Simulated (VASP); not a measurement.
# Mg (P6_3/mmc) in VASP: notebook

Mg is run at these levels: r2SCAN; tasks: single point.

Everything below comes from runs of VASP 6.6.1. Logs are shortened: lines on timing, memory, paths and dates and some standing lists are left out, and cuts for length are marked.

### Step 1. The cell of the first run

The structure is hexagonal, space group P6_3/mmc (No. 194). The conventional cell has a = 3.180 Å, b = 3.180 Å, c = 5.160 Å, α = 90.00°, β = 90.00°, γ = 120.00°. Mg (site symmetry -6m2) has 12 Mg at 3.17 to 3.18 Å within 4.2 Å.

### Step 2. Single point, r2SCAN

Input file POSCAR:

```
Mg
1.0
    3.1800000000      0.0000000000      0.0000000000
   -1.5900000000      2.7539608000      0.0000000000
    0.0000000000      0.0000000000      5.1600000000
Mg
2
Direct
    0.3333333000      0.6666667000      0.2500000000
    0.6666667000      0.3333333000      0.7500000000
```

Input file INCAR.step1:

```
SYSTEM = Mg
ALGO = Normal
EDIFF = 1E-5
ENCUT = 660
GGA = PE
GGA_COMPAT = .False.
ISMEAR = 0
LASPH = .True.
LCHARG = .False.
LREAL = .False.
LWAVE = .True.
NBANDS = 9
NELM = 120
PREC = Accurate
SIGMA = 0.1
```

Input file INCAR.step2:

```
SYSTEM = Mg
ALGO = Normal
EDIFF = 1E-6
ENCUT = 660
GGA_COMPAT = .False.
ISIF = 2
ISMEAR = 0
ISTART = 1
LASPH = .True.
LCHARG = .False.
LMIXTAU = .True.
LREAL = .False.
LWAVE = .False.
METAGGA = R2SCAN
NBANDS = 9
NELM = 120
PREC = Accurate
SIGMA = 0.1
```

Input file KPOINTS:

```
k-points
0
Gamma
  6 6 4
  0 0 0
```

Potentials or basis: VASP PAW PBE potentials, release 64 (Mg).

The run is started by

```bash
> cat potpaw_PBE.64/Mg/POTCAR > POTCAR
> cp INCAR.step1 INCAR
> mpirun -np 1 vasp_std > vasp.out
> cp INCAR.step2 INCAR
> mpirun -np 1 vasp_std > vasp.out
```

OUTCAR:

```text
SYSTEM = Mg
   EDIFF = 1E-6
   ENCUT = 660
   ISIF = 2
   ISMEAR = 0
   ISTART = 1
   LASPH = .True.
   LREAL = .False.
   METAGGA = R2SCAN
   NELM = 120
   PREC = Accurate

 ion  position               nearest neighbor table
   1  0.333  0.667  0.250-   2 3.17   2 3.17   2 3.17   2 3.17   2 3.17   2 3.17
   2  0.667  0.333  0.750-   1 3.17   1 3.17   1 3.17   1 3.17   1 3.17   1 3.17

  LATTYP: Found a hexagonal cell.
 ALAT       =     3.1800000000
 C/A-ratio  =     1.6226415094

  Lattice vectors:

 A1 = (   3.1800000000,   0.0000000000,   0.0000000000)
 A2 = (  -1.5900000000,   2.7539608000,   0.0000000000)
 A3 = (   0.0000000000,   0.0000000000,   5.1600000000)

Analysis of symmetry for initial positions (statically):
=====================================================================
 Subroutine PRICEL returns:
 Original cell was already a primitive cell.

 Routine SETGRP: Setting up the symmetry group for a
 hexagonal supercell.

 Subroutine GETGRP returns: Found 24 space group operations
 (whereof 12 operations were pure point group operations)
 out of a pool of 24 trial point group operations.

The static configuration has the point symmetry D_3d.
 The point group associated with its full space group is D_6h.

Analysis of symmetry for dynamics (positions and initial velocities):
=====================================================================
 Subroutine PRICEL returns:
 Original cell was already a primitive cell.

 Routine SETGRP: Setting up the symmetry group for a
 hexagonal supercell.

 Subroutine GETGRP returns: Found 24 space group operations
 (whereof 12 operations were pure point group operations)
 out of a pool of 24 trial point group operations.

The dynamic configuration has the point symmetry D_3d.
 The point group associated with its full space group is D_6h.

 Subroutine INISYM returns: Found 24 space group operations
 (whereof 12 operations are pure point group operations),
 and found     1 'primitive' translations

----------------------------------------------------------------------------------------

                                     Primitive cell

  volume of cell :      45.1892

  direct lattice vectors                    reciprocal lattice vectors
     3.180000000  0.000000000  0.000000000     0.314465409  0.181556687  0.000000000
    -1.590000000  2.753960800  0.000000000     0.000000000  0.363113375  0.000000000
     0.000000000  0.000000000  5.160000000     0.000000000  0.000000000  0.193798450

  length of vectors
     3.180000000  3.180000014  5.160000000     0.363113376  0.363113375  0.193798450

  position of ions in fractional coordinates (direct lattice)
     0.333333300  0.666666700  0.250000000
     0.666666700  0.333333300  0.750000000

  ion indices of the primitive-cell ions
   primitive index   ion index
                 1           1
                 2           2

----------------------------------------------------------------------------------------

 KPOINTS: k-points

Automatic generation of k-mesh.
 Grid dimensions read from file:
 generate k-points for:    6    6    4

 Generating k-lattice:

  Cartesian coordinates                     Fractional coordinates (reciprocal lattice)
     0.052410901  0.030259448  0.000000000     0.166666667  0.000000000  0.000000000
     0.000000000  0.060518896  0.000000000     0.000000000  0.166666667  0.000000000
     0.000000000  0.000000000  0.048449612     0.000000000  0.000000000  0.250000000

  Length of vectors
     0.060518896  0.060518896  0.048449612

  Shift w.r.t. Gamma in fractional coordinates (k-lattice)
     0.000000000  0.000000000  0.000000000

 Subroutine IBZKPT returns following result:
 ===========================================

 Found     21 irreducible k-points:

 Following reciprocal coordinates:
            Coordinates               Weight
  0.000000  0.000000  0.000000      1.000000
  0.166667 -0.000000  0.000000      6.000000
  0.333333 -0.000000  0.000000      6.000000
  0.500000  0.000000  0.000000      3.000000
  0.166667  0.166667  0.000000      6.000000
  0.333333  0.166667  0.000000     12.000000
[... 13 lines left out ...]
  0.333333  0.166667  0.500000     12.000000
  0.333333  0.333333  0.500000      2.000000
   k-points           NKPTS =     21   k-points in BZ     NKDIM =     21   number of bands    NBANDS=      9
   number of dos      NEDOS =    301   number of ions     NIONS =      2
   total plane-waves  NPLWV =  37632
   dimension x,y,z NGX =    28 NGY =   28 NGZ =   48
   dimension x,y,z NGXF=    56 NGYF=   56 NGZF=   96
   ions per type =               2
   NGX,Y,Z   is equivalent  to a cutoff of  14.64, 14.64, 15.46 a.u.
   NGXF,Y,Z  is equivalent  to a cutoff of  29.28, 29.28, 30.93 a.u.
 SYSTEM =  Mg
   PREC   = accura    normal or accurate (medium, high low for compatibility)
   ISTART =      1    job   : 0-new  1-cont  2-samecut
   ICHARG =      0    charge: 1-file 2-atom 10-const
   ISPIN  =      1    spin polarized calculation?
   LNONCOLLINEAR =      F non collinear calculations
   LSORBIT =      F    spin-orbit coupling
   LASPH  =      T    aspherical Exc in radial PAW
   ENCUT  =  660.0 eV  48.51 Ry    6.96 a.u.   6.66  6.66 10.81*2*pi/ulx,y,z
   NELM   =    120;   NELMIN=  2; NELMDL=  0     # of ELM steps
   EDIFF  = 0.1E-05   stopping-criterion for ELM
   LREAL  =      F    real-space projection
   EDIFFG = 0.1E-04   stopping-criterion for IOM
   NSW    =      0    number of steps for IOM
   IBRION =     -1    ionic relax: 0-MD 1-quasi-New 2-CG
   NFREE  =      0    steps in history (QN), initial steepest desc. (CG)
   ISIF   =      2    stress and relaxation
   ISYM   =      2    0-nonsym 1-usesym 2-fastsym
   POTIM  = 0.5000    time-step for ionic-motion
   TEBEG  =    0.0;   TEEND  =   0.0 temperature during run
   PSTRESS=    0.0 pullay stress
   NELECT =       4.0000    total number of electrons
   NUPDOWN=      -1.0000    fix difference up-down
   EMIN   =  10.00;   EMAX   =-10.00  energy-range for DOS
   EFERMI =   0.00;   METHOD = LEGACY
   ISMEAR =     0;   SIGMA  =   0.10  broadening in eV -4-tet -1-fermi 0-gaus
   EFERMI_NEDOS =   21; number of points for ismear=-14 and -15
   IALGO  =     38    algorithm
   IMIX   =      4    mixing-type and parameters
     AMIX     =   0.40;   BMIX     =  1.00
     AMIX_MAG =   1.60;   BMIX_MAG =  1.00
  volume/ion in A,a.u.               =      22.59       152.48
  Fermi-wavevector in a.u.,A,eV,Ry     =   0.729597  1.378739  7.242550  0.532312
  Thomas-Fermi vector in A             =   1.821359
   LORBIT       =      0    0 simple, 1 ext, 2 COOP (PROOUT), +10 PAW based schemes
   METAGGA = R2SCAN    functional components
   LHFCALC =     F    Hartree Fock is set to
   AEXX    =    0.0000 exact exchange contribution
   IVDW    =     0    specifies the selected vdW correction
   LEPSILON=     F    determine dielectric tensor
   LRPA    =     F    only Hartree local field effects (RPA)
 non-spin polarized calculation
 Gauss-broadening in eV      SIGMA  =   0.10
  energy-cutoff  :      660.00
  volume of cell :       45.19
 maximum number of plane-waves:      1762
 NGX is ok and might be reduce to    28

 number of electron       4.0000000 magnetization

 Free energy of the ion-electron system (eV)
  ---------------------------------------------------
  ext. energy  EPLUGINS =         0.00000000
  ---------------------------------------------------
  free energy    TOTEN  =        -8.23052395 eV

  energy without entropy =       -8.22429787  energy(sigma->0) =       -8.22741091

 E-fermi :   2.5327     XC(G=0):  -9.0913

 val. band max:        2.4306897844   @ k =   0.1667   0.1667   0.0000
 cond. band min:       2.5630272859   @ k =   0.3333   0.1667   0.0000
 fundamental gap:      0.1323375015
 Fermi energy:         2.5327340043

 k-point     1 :       0.0000    0.0000    0.0000
  band No.  band energies     occupation
      1      -4.7305      2.00000
      2       0.7995      2.00000
      3       1.5397      2.00000
      4      14.5212      0.00000
      5      14.5212      0.00000
      6      14.7117      0.00000
      7      14.7117      0.00000
      8      15.4305      0.00000
      9      17.3406      0.00000

 k-point     2 :       0.1667   -0.0000    0.0000
  band No.  band energies     occupation
      1      -4.1435      2.00000
      2       1.3427      2.00000
      3       2.0917      2.00000
      4       9.3801      0.00000
      5      12.1667      0.00000
      6      12.7582      0.00000
      7      14.4152      0.00000
      8      15.6270      0.00000
      9      17.0166      0.00000

 k-point     3 :       0.3333   -0.0000    0.0000
  band No.  band energies     occupation
      1      -2.4038      2.00000
      2       2.9753      0.00000
      3       3.3500      0.00000
      4       4.9205      0.00000
      5       9.5467      0.00000
      6       9.7526      0.00000
      7      10.6926      0.00000
      8      12.8611      0.00000
      9      15.3516      0.00000

 k-point     4 :       0.5000    0.0000    0.0000
  band No.  band energies     occupation
      1       0.3304      2.00000
      2       0.5091      2.00000
      3       5.5710      0.00000
      4       5.8518      0.00000
      5       6.3563      0.00000
      6       6.7950      0.00000
      7      10.2022      0.00000
      8      11.9769      0.00000
      9      14.7850      0.00000
[... 169 lines left out ...]
 k-point    19 :       0.1667    0.1667    0.5000
  band No.  band energies     occupation
      1      -1.5101      2.00000
      2      -1.5101      2.00000
      3       7.9976      0.00000
      4       7.9976      0.00000
      5       8.5375      0.00000
      6       8.5375      0.00000
      7      10.7540      0.00000
      8      10.7540      0.00000
      9      18.0048      0.00000

 k-point    20 :       0.3333    0.1667    0.5000
  band No.  band energies     occupation
      1       0.7170      2.00000
      2       0.7170      2.00000
      3       4.1288      0.00000
      4       4.1288      0.00000
      5       7.5295      0.00000
      6       7.5295      0.00000
      7      12.3467      0.00000
      8      12.3467      0.00000
      9      15.2567      0.00000

 k-point    21 :       0.3333    0.3333    0.5000
  band No.  band energies     occupation
      1       2.8915      0.00000
      2       2.8915      0.00000
      3       3.3303      0.00000
      4       3.3303      0.00000
      5       4.6334      0.00000
      6       4.6334      0.00000
      7      14.6360      0.00000
      8      14.6360      0.00000
      9      14.6875      0.00000

------------------------ aborting loop because EDIFF is reached ----------------------------------------

  FORCE on cell =-STRESS in cart. coord.  units (eV):
  Direction    XX          YY          ZZ          XY          YZ          ZX
  --------------------------------------------------------------------------------------
  -------------------------------------------------------------------------------------
  Total       -0.1381360     -0.1381360      0.1232644      0.0000000      0.0000000      0.0000000
  in kB       -4.8975937     -4.8975937      4.3703238      0.0000000      0.0000000      0.0000000
  external PRESSURE =      -1.8082879 kB  Pullay stress =       0.0000000 kB

 VOLUME and BASIS-vectors are now :
 -----------------------------------------------------------------------------
  energy-cutoff  :      660.00
  volume of cell :       45.19
      direct lattice vectors                 reciprocal lattice vectors
     3.180000000  0.000000000  0.000000000     0.314465409  0.181556687  0.000000000
    -1.590000000  2.753960800  0.000000000     0.000000000  0.363113375  0.000000000
     0.000000000  0.000000000  5.160000000     0.000000000  0.000000000  0.193798450

 POSITION                                       TOTAL-FORCE (eV/Angst)
 -----------------------------------------------------------------------------------
     -0.00000      1.83597      1.29000         0.000000     -0.000000      0.000000
      1.59000      0.91799      3.87000        -0.000000      0.000000      0.000000
 -----------------------------------------------------------------------------------
    total drift:                                0.000001     -0.000000      0.000000

  FREE ENERGIE OF THE ION-ELECTRON SYSTEM (eV)
  ---------------------------------------------------
  free  energy   TOTEN  =        -8.2305239546 eV

  energy  without entropy=       -8.2242978720  energy(sigma->0) =       -8.22741091
```

It took 46 s on 1 thread of Intel Xeon 8481C, shared host; peak memory 0.19 GiB.

Results:

* Free energy: -8.2305 eV
* Pressure: -0.2 GPa
* Band gap on the k mesh: zero (bands 2 and 3 overlap by 1.44 eV)

Caveat: the k points lie up to 0.38 Å⁻¹ apart, too coarse for converged energies and pressures of a metal; the PAW data sets were made with another functional, which shifts forces and pressure a little.

### Step 3. Single point, r2SCAN

Input file POSCAR:

```
Mg
1.0
    3.1956185613      0.0000000000      0.0000000000
   -1.5978092807      2.7674868549      0.0000000000
    0.0000000000      0.0000000000      5.1081856978
Mg
2
Direct
    0.3333333333      0.6666666667      0.2500000000
    0.6666666667      0.3333333333      0.7500000000
```

Input file INCAR.step1:

```
SYSTEM = Mg
PREC = Accurate
ENCUT = 660
ISMEAR = 0
SIGMA = 0.1
LREAL = .False.
LASPH = .True.
NELM = 120
NBANDS = 9
GGA = PE
ALGO = Normal
EDIFF = 1E-5
LWAVE = .True.
LCHARG = .False.
GGA_COMPAT = .False.
```

Input file INCAR.step2:

```
SYSTEM = Mg
PREC = Accurate
ENCUT = 660
EDIFF = 1E-6
ISMEAR = 0
SIGMA = 0.1
LREAL = .False.
LASPH = .True.
NELM = 120
ALGO = Normal
ISIF = 2
LWAVE = .False.
LCHARG = .False.
METAGGA = R2SCAN
LMIXTAU = .True.
NBANDS = 9
ISTART = 1
GGA_COMPAT = .False.
```

Input file KPOINTS:

```
regular mesh
0
Gamma
  15 15 8
  0 0 0
```

Potentials or basis: VASP PAW PBE potentials, release 64 (Mg).

The run is started by

```bash
> cat potpaw_PBE.64/Mg/POTCAR > POTCAR
> cp INCAR.step1 INCAR
> mpirun -np 1 vasp_std > vasp.out
> cp INCAR.step2 INCAR
> mpirun -np 1 vasp_std > vasp.out
```

It took 3.4 min on 1 thread of Intel Xeon (Emerald Rapids), shared host; peak memory 0.24 GiB.

It converged, with:

```
Free energy            : -8.3001 eV
Pressure               : -0.3 GPa
Band gap on the k mesh : zero (bands 2 and 3 overlap by 1.95 eV)
```

Levels at points of the mesh, in eV from the Fermi level:
```csv
k point,band 1,band 2,band 3,band 4,band 5,band 6
"(0.00, 0.00, 0.00)",-7.46,-1.84,-1.04,11.62,11.62,11.77
"(0.00, 0.00, 0.50)",-5.93,-5.93,5.70,5.70,12.40,12.40
```

Caveat: the PAW data sets were made with another functional, which shifts forces and pressure a little.

The gap in the log of VASP goes by the Fermi energy; the results here count the filled bands.